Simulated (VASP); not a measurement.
## Sr3Ca: single point with LDA

The system is Sr3Ca.

```
Ca Sr
1.0
     5.68954    0.00000    0.00000
     0.00000    5.68954    0.00000
     0.00000    0.00000    5.68954
Ca Sr
1 3
Direct
  0.00000 0.00000 0.00000
  0.00000 0.50000 0.50000
  0.50000 0.00000 0.50000
  0.50000 0.50000 0.00000
```

```
Program             : VASP 6.6.1
Task                : single point
Functional          : LDA
Potentials or basis : VASP PAW LDA potentials, release 64 (Ca_sv, Sr_sv)
Cutoff              : 500 eV
k mesh              : 7 × 7 × 7
Occupations         : fermi-dirac, width 0.1 eV
Spin                : no spin polarisation
```

```json
{"Pressure": "0.0 GPa", "Band gap on the k mesh": "zero (filled and empty bands touch)"}
```

Levels at points of the mesh, in eV from the Fermi level:
```
           k point  band 18  band 19  band 20  band 21  band 22  band 23
(0.00, 0.00, 0.00)    -0.93    -0.67    -0.67     0.24     0.24     0.24
```

Run time: 100 s on 1 thread of Intel(R) Xeon(R) Processor (Emerald Rapids), with other jobs on the host, peak memory 0.26 GiB.
